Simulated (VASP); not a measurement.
# CsCdAuSe2 (P1) in VASP: single point with r2SCAN

Aim: the single point of CsCdAuSe2 with r2SCAN.

Everything below comes from runs of VASP 6.6.1. Logs are shortened: lines on timing, memory, paths and dates and some standing lists are left out, and cuts for length are marked.

## 1. The cell of the first run

The typed cell holds 10 atoms: a = 6.525 Å, b = 7.833 Å, c = 6.000 Å, α = 89.38°, β = 90.11°, γ = 63.70°.

## 2. Single point, r2SCAN

File POSCAR:

```
CsCdAuSe2
1.0
    6.5240943900     -0.0972828700      0.0065141600
    3.3658936000     -7.0725665700     -0.0422971200
   -0.0059730400     -0.0391333500     -5.9996624800
Cd Au Se Cs
2 2 4 2
Direct
    0.7302100000      0.0192500000      0.5076150000
    0.2520830000      0.9778700000      0.5153850000
    0.5238850000      0.9703580000      0.9959340000
    0.0180790000      0.0110920000      0.9950370000
    0.6306440000      0.7768480000      0.7060920000
    0.8960020000      0.2287410000      0.6933520000
    0.3867530000      0.2329890000      0.2812820000
    0.1002190000      0.7800350000      0.2732290000
    0.2446650000      0.4957840000      0.7785950000
    0.7436480000      0.4791980000      0.2542330000
```

File INCAR.step1:

```
SYSTEM = CsCdAuSe2
ALGO = Normal
EDIFF = 1E-4
ENCUT = 520
GGA = PE
ISMEAR = -1
LASPH = .TRUE.
LCHARG = .FALSE.
LREAL = .FALSE.
LWAVE = .TRUE.
NBANDS = 55
NELM = 100
PREC = Accurate
SIGMA = 0.1
```

File INCAR.step2:

```
SYSTEM = CsCdAuSe2
ALGO = Normal
EDIFF = 1E-6
ENCUT = 520
ISIF = 2
ISMEAR = -1
ISTART = 1
LASPH = .TRUE.
LCHARG = .FALSE.
LMIXTAU = .TRUE.
LREAL = .FALSE.
LWAVE = .FALSE.
METAGGA = R2SCAN
NBANDS = 55
NELM = 100
PREC = Accurate
SIGMA = 0.1
```

File KPOINTS:

```
k-points
0
G
  3 3 3
  0 0 0
```

Potentials or basis: VASP PAW PBE potentials, release 64 (Cd, Au, Se, Cs_sv).

The run is started by

```
> cat potpaw_PBE.64/Cd/POTCAR potpaw_PBE.64/Au/POTCAR potpaw_PBE.64/Se/POTCAR potpaw_PBE.64/Cs_sv/POTCAR > POTCAR
> cp INCAR.step1 INCAR
> mpirun -np 1 vasp_std > vasp.out
> cp INCAR.step2 INCAR
> mpirun -np 1 vasp_std > vasp.out
```

OUTCAR:

```text
SYSTEM = CsCdAuSe2
   EDIFF = 1E-6
   ENCUT = 520
   ISIF = 2
   ISMEAR = -1
   ISTART = 1
   LASPH = .TRUE.
   LREAL = .FALSE.
   METAGGA = R2SCAN
   NELM = 100
   PREC = Accurate

 ion  position               nearest neighbor table
   1  0.730  0.019  0.508-   7 2.51   5 2.55   6 2.59   8 2.72   2 3.27   2 3.28   3 3.32   3 3.44
                             4 3.46   4 3.59
   2  0.252  0.978  0.515-   5 2.53   6 2.53   8 2.63   7 2.87   4 3.22   1 3.27   1 3.28   3 3.37
                             4 3.43   3 3.58
   3  0.524  0.970  0.996-   5 2.22   7 2.53   4 3.17   1 3.32   2 3.37   4 3.38   1 3.44   2 3.58

   4  0.018  0.011  0.995-   8 2.33   6 2.35   3 3.17   2 3.22   3 3.38   2 3.43   1 3.46   1 3.59

   5  0.631  0.777  0.706-   3 2.22   2 2.53   1 2.55
   6  0.896  0.229  0.693-   4 2.35   2 2.53   1 2.59
   7  0.387  0.233  0.281-   1 2.51   3 2.53   2 2.87
   8  0.100  0.780  0.273-   4 2.33   2 2.63   1 2.72
   9  0.245  0.496  0.779-
  10  0.744  0.479  0.254-

  LATTYP: Found a triclinic cell.
 ALAT       =    11.8767334008
 B/A-ratio  =     0.5493785782
 C/A-ratio  =     0.5051719926
 COS(alpha) =     0.0018965264
 COS(beta)  =     0.0092470522
 COS(gamma) =     0.8065113864

  Lattice vectors:

 A1 = (  -9.6822951800,  -6.8780008300,  -0.0553254400)
 A2 = (  -6.5240943900,   0.0972828700,  -0.0065141600)
 A3 = (  -0.0059730400,  -0.0391333500,  -5.9996624800)

Analysis of symmetry for initial positions (statically):
=====================================================================
 Subroutine PRICEL returns:
 Original cell was already a primitive cell.

 Routine SETGRP: Setting up the symmetry group for a
 triclinic supercell.

 Subroutine GETGRP returns: Found  1 space group operations
 (whereof  1 operations were pure point group operations)
 out of a pool of  2 trial point group operations.

The static configuration has the point symmetry C_1 .

Analysis of symmetry for dynamics (positions and initial velocities):
=====================================================================
 Subroutine PRICEL returns:
 Original cell was already a primitive cell.

 Routine SETGRP: Setting up the symmetry group for a
 triclinic supercell.

 Subroutine GETGRP returns: Found  1 space group operations
 (whereof  1 operations were pure point group operations)
 out of a pool of  2 trial point group operations.

The dynamic configuration has the point symmetry C_1 .

 Subroutine INISYM returns: Found  1 space group operations
 (whereof  1 operations are pure point group operations),
 and found     1 'primitive' translations

----------------------------------------------------------------------------------------

                                     Primitive cell

  volume of cell :     274.8605

  direct lattice vectors                    reciprocal lattice vectors
     6.524094390 -0.097282870  0.006514160     0.154374171  0.073471745 -0.000632915
     3.365893600 -7.072566570 -0.042297120    -0.002124421 -0.142407985  0.000930984
    -0.005973040 -0.039133350 -5.999662480     0.000182589  0.001083737 -0.166683293

  length of vectors
     6.524822910  7.832766220  5.999793077     0.170967490  0.142426873  0.166686916

  position of ions in fractional coordinates (direct lattice)
     0.730210000  0.019250000  0.507615000
     0.252083000  0.977870000  0.515385000
     0.523885000  0.970358000  0.995934000
     0.018079000  0.011092000  0.995037000
     0.630644000  0.776848000  0.706092000
     0.896002000  0.228741000  0.693352000
     0.386753000  0.232989000  0.281282000
     0.100219000  0.780035000  0.273229000
     0.244665000  0.495784000  0.778595000
     0.743648000  0.479198000  0.254233000

  ion indices of the primitive-cell ions
   primitive index   ion index
                 1           1
                 2           2
                 3           3
                 4           4
                 5           5
                 6           6
                 7           7
                 8           8
                 9           9
                10          10

----------------------------------------------------------------------------------------

 KPOINTS: k-points

Automatic generation of k-mesh.
 Grid dimensions read from file:
 generate k-points for:    3    3    3

 Generating k-lattice:

  Cartesian coordinates                     Fractional coordinates (reciprocal lattice)
     0.051458057  0.024490582 -0.000210972     0.333333333  0.000000000  0.000000000
    -0.000708140 -0.047469328  0.000310328    -0.000000000  0.333333333  0.000000000
     0.000060863  0.000361246 -0.055561098     0.000000000 -0.000000000  0.333333333

  Length of vectors
     0.056989163  0.047475624  0.055562305

  Shift w.r.t. Gamma in fractional coordinates (k-lattice)
     0.000000000  0.000000000  0.000000000

 Subroutine IBZKPT returns following result:
 ===========================================

 Found     14 irreducible k-points:

 Following reciprocal coordinates:
            Coordinates               Weight
  0.000000  0.000000  0.000000      1.000000
  0.333333 -0.000000  0.000000      2.000000
 -0.000000  0.333333 -0.000000      2.000000
  0.333333  0.333333 -0.000000      2.000000
 -0.333333  0.333333 -0.000000      2.000000
  0.000000  0.000000  0.333333      2.000000
  0.333333  0.000000  0.333333      2.000000
 -0.333333  0.000000  0.333333      2.000000
 -0.000000  0.333333  0.333333      2.000000
  0.333333  0.333333  0.333333      2.000000
 -0.333333  0.333333  0.333333      2.000000
 -0.000000 -0.333333  0.333333      2.000000
  0.333333 -0.333333  0.333333      2.000000
 -0.333333 -0.333333  0.333333      2.000000
   k-points           NKPTS =     14   k-points in BZ     NKDIM =     14   number of bands    NBANDS=     55
   number of dos      NEDOS =    301   number of ions     NIONS =     10
   total plane-waves  NPLWV = 144000
   dimension x,y,z NGX =    50 NGY =   60 NGZ =   48
   dimension x,y,z NGXF=   100 NGYF=  120 NGZF=   96
   ions per type =               2   2   4   2
   NGX,Y,Z   is equivalent  to a cutoff of  12.74, 12.73, 13.30 a.u.
   NGXF,Y,Z  is equivalent  to a cutoff of  25.48, 25.47, 26.60 a.u.
 SYSTEM =  CsCdAuSe2
   PREC   = accura    normal or accurate (medium, high low for compatibility)
   ISTART =      1    job   : 0-new  1-cont  2-samecut
   ICHARG =      0    charge: 1-file 2-atom 10-const
   ISPIN  =      1    spin polarized calculation?
   LNONCOLLINEAR =      F non collinear calculations
   LSORBIT =      F    spin-orbit coupling
   LASPH  =      T    aspherical Exc in radial PAW
   ENCUT  =  520.0 eV  38.22 Ry    6.18 a.u.  12.13 14.56 11.16*2*pi/ulx,y,z
   NELM   =    100;   NELMIN=  2; NELMDL=  0     # of ELM steps
   EDIFF  = 0.1E-05   stopping-criterion for ELM
   LREAL  =      F    real-space projection
   EDIFFG = 0.1E-04   stopping-criterion for IOM
   NSW    =      0    number of steps for IOM
   IBRION =     -1    ionic relax: 0-MD 1-quasi-New 2-CG
   NFREE  =      0    steps in history (QN), initial steepest desc. (CG)
   ISIF   =      2    stress and relaxation
   ISYM   =      2    0-nonsym 1-usesym 2-fastsym
   POTIM  = 0.5000    time-step for ionic-motion
   TEBEG  =    0.0;   TEEND  =   0.0 temperature during run
   PSTRESS=    0.0 pullay stress
   NELECT =      88.0000    total number of electrons
   NUPDOWN=      -1.0000    fix difference up-down
   EMIN   =  10.00;   EMAX   =-10.00  energy-range for DOS
   EFERMI =   0.00;   METHOD = LEGACY
   ISMEAR =    -1;   SIGMA  =   0.10  broadening in eV -4-tet -1-fermi 0-gaus
   EFERMI_NEDOS =   21; number of points for ismear=-14 and -15
   IALGO  =     38    algorithm
   IMIX   =      4    mixing-type and parameters
     AMIX     =   0.40;   BMIX     =  1.00
     AMIX_MAG =   1.60;   BMIX_MAG =  1.00
  volume/ion in A,a.u.               =      27.49       185.48
  Fermi-wavevector in a.u.,A,eV,Ry     =   1.119949  2.116397 17.065598  1.254286
  Thomas-Fermi vector in A             =   2.256592
   LORBIT       =      0    0 simple, 1 ext, 2 COOP (PROOUT), +10 PAW based schemes
   METAGGA = R2SCAN    functional components
   LHFCALC =     F    Hartree Fock is set to
   AEXX    =    0.0000 exact exchange contribution
   IVDW    =     0    specifies the selected vdW correction
   LEPSILON=     F    determine dielectric tensor
   LRPA    =     F    only Hartree local field effects (RPA)
 non-spin polarized calculation
  energy-cutoff  :      520.00
  volume of cell :      274.86
 maximum number of plane-waves:      7418
 NGX is ok and might be reduce to    50
   NGX = 25   NGY = 29   NGZ = 23

 number of electron      87.9999996 magnetization

 Free energy of the ion-electron system (eV)
  ---------------------------------------------------
  ext. energy  EPLUGINS =         0.00000000
  ---------------------------------------------------
  free energy    TOTEN  =      -255.86667084 eV

  energy without entropy =     -255.86666730  energy(sigma->0) =     -255.86666907

 E-fermi :   3.8409     XC(G=0):  -9.9342

 val. band max:        2.5589786912   @ k =  -0.3333   0.3333   0.3333
 cond. band min:       4.9822761348   @ k =   0.0000   0.0000   0.0000
 fundamental gap:      2.4232974435
 Fermi energy:         3.8408529396

 k-point     1 :       0.0000    0.0000    0.0000
  band No.  band energies     occupation
      1     -19.2951      2.00000
      2     -19.1957      2.00000
      3     -11.2464      2.00000
      4     -10.8231      2.00000
      5     -10.2470      2.00000
      6     -10.0230      2.00000
[... 47 lines left out ...]
     54       9.2505      0.00000
     55       9.3177      0.00000

 k-point     2 :       0.3333   -0.0000    0.0000
  band No.  band energies     occupation
      1     -19.2820      2.00000
      2     -19.2079      2.00000
      3     -11.1883      2.00000
      4     -10.8987      2.00000
      5     -10.2407      2.00000
      6     -10.0373      2.00000
[... 688 lines left out ...]
 k-point    14 :      -0.3333   -0.3333    0.3333
  band No.  band energies     occupation
      1     -19.2764      2.00000
      2     -19.2097      2.00000
      3     -11.1519      2.00000
      4     -10.8638      2.00000
      5     -10.3463      2.00000
      6     -10.0559      2.00000
[... 47 lines left out ...]
     54       8.4661      0.00000
     55       8.7084      0.00000

------------------------ aborting loop because EDIFF is reached ----------------------------------------

  FORCE on cell =-STRESS in cart. coord.  units (eV):
  Direction    XX          YY          ZZ          XY          YZ          ZX
  --------------------------------------------------------------------------------------
  -------------------------------------------------------------------------------------
  Total       10.2108664     14.4889691     17.3302363      1.4853309     -1.3637636     -0.7345721
  in kB       59.5197221     84.4570266    101.0189348      8.6580784     -7.9494558     -4.2818626
  external PRESSURE =      81.6652278 kB  Pullay stress =       0.0000000 kB

 VOLUME and BASIS-vectors are now :
 -----------------------------------------------------------------------------
  energy-cutoff  :      520.00
  volume of cell :      274.86
      direct lattice vectors                 reciprocal lattice vectors
     6.524094390 -0.097282870  0.006514160     0.154374171  0.073471745 -0.000632915
     3.365893600 -7.072566570 -0.042297120    -0.002124421 -0.142407985  0.000930984
    -0.005973040 -0.039133350 -5.999662480     0.000182589  0.001083737 -0.166683293

 POSITION                                       TOTAL-FORCE (eV/Angst)
 -----------------------------------------------------------------------------------
      4.82572     -0.22705     -3.04158         0.624916      0.310585      0.180215
      4.93294     -6.96074     -3.13186         0.251339     -0.158122      0.810743
      6.67805     -6.95286     -6.01290        -0.062449     -2.563118     -2.758793
      0.14934     -0.11915     -5.97024        -0.028184     -0.115663      0.181198
      6.72495     -5.58329     -4.26506         0.065857      3.139045      1.399036
      6.61138     -1.73208     -4.16372        -0.111987     -1.382208     -0.625471
      3.30575     -1.69646     -1.69493        -0.802034      0.024520      0.807606
      3.27772     -5.53729     -1.67162        -0.075046      1.209946     -0.794570
      3.26032     -3.56074     -4.69068         0.053399     -0.026449      0.027414
      6.46304     -3.47145     -1.54074         0.084190     -0.438537      0.772622
 -----------------------------------------------------------------------------------
    total drift:                               -0.000568      0.001002     -0.000380

  FREE ENERGIE OF THE ION-ELECTRON SYSTEM (eV)
  ---------------------------------------------------
  free  energy   TOTEN  =      -255.8666708393 eV

  energy  without entropy=     -255.8666673048  energy(sigma->0) =     -255.86666907
```

It took 17 min on 1 thread of Intel Xeon Platinum 8259CL at 2.50GHz (Skylake/Cascade Lake), shared host; peak memory 0.52 GiB.

Results:

| Quantity | Value |
| --- | --- |
| Free energy | -255.8667 eV |
| Pressure | 8.2 GPa |
| Largest force | 3.766 eV/Å |
| Band gap on the k mesh | 2.42 eV (least direct gap 2.70 eV) |

Forces on the atoms (eV/Å):
```
Cd   0.625  0.311  0.180
Cd   0.251 -0.158  0.811
Au  -0.062 -2.563 -2.759
Au  -0.028 -0.116  0.181
Se   0.066  3.139  1.399
Se  -0.112 -1.382 -0.625
Se  -0.802  0.025  0.808
Se  -0.075  1.210 -0.795
Cs   0.053 -0.026  0.027
Cs   0.084 -0.439  0.773
```

Caveat: the cell stands under pressure; the PAW data sets were made with another functional, which shifts forces and pressure a little; spin-orbit coupling is left out, which moves the levels of the heavy elements. A k mesh can miss the band edges.
